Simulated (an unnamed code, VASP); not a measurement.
**One calculation of Al, two programs**

```xyz
3
Lattice="3.9115 0.0000 0.0000 0.0000 3.9115 0.0000 0.0000 0.0000 3.9115" Properties=species:S:1:pos:R:3 pbc="T T T"
Al    1.9558    1.9558    0.0000
Al    1.9558    0.0000    1.9558
Al    0.0000    1.9558    1.9558
```

Alike in both runs: functional PBE; k mesh 6 × 6 × 6; occupations gaussian, width 0.1 eV; no spin polarisation.

The unnamed code relaxed the structure, and its values are those at the end. VASP's run is a single point on that final structure, the one shown.

```csv
,VASP,unnamed code
version,VASP 6.6.1,unnamed code
potentials or method,"VASP PAW PBE potentials, release 64 (Al), cutoff 500 eV","scalar-relativistic, plane waves, PAW"
valence electrons in the cell,9,9
```

VASP gave:

- gap on the k mesh at the Fermi level (eV): none
- pressure (GPa): -0.1

Problem. What did the unnamed code give for the same quantities?

Solution. gap on the k mesh at the Fermi level (eV): none; pressure (GPa): 0.0.

A gap of «none» marks a metal or a gap that the smearing closes.

Run times:

- unnamed code: 2 s of wall time on 2 threads of an Intel Xeon Platinum 8488C (Sapphire Rapids), started by `dft run input.yaml --threads 2 --pin off --max-ram 5120MiB --backend cpu --events-out ev --progress --plain --runs-dir out`.

Each run was timed once on a host shared with other jobs, which can slow it. The unnamed code's time covers its whole relaxation, of 5 steps. The unnamed code was a development build.
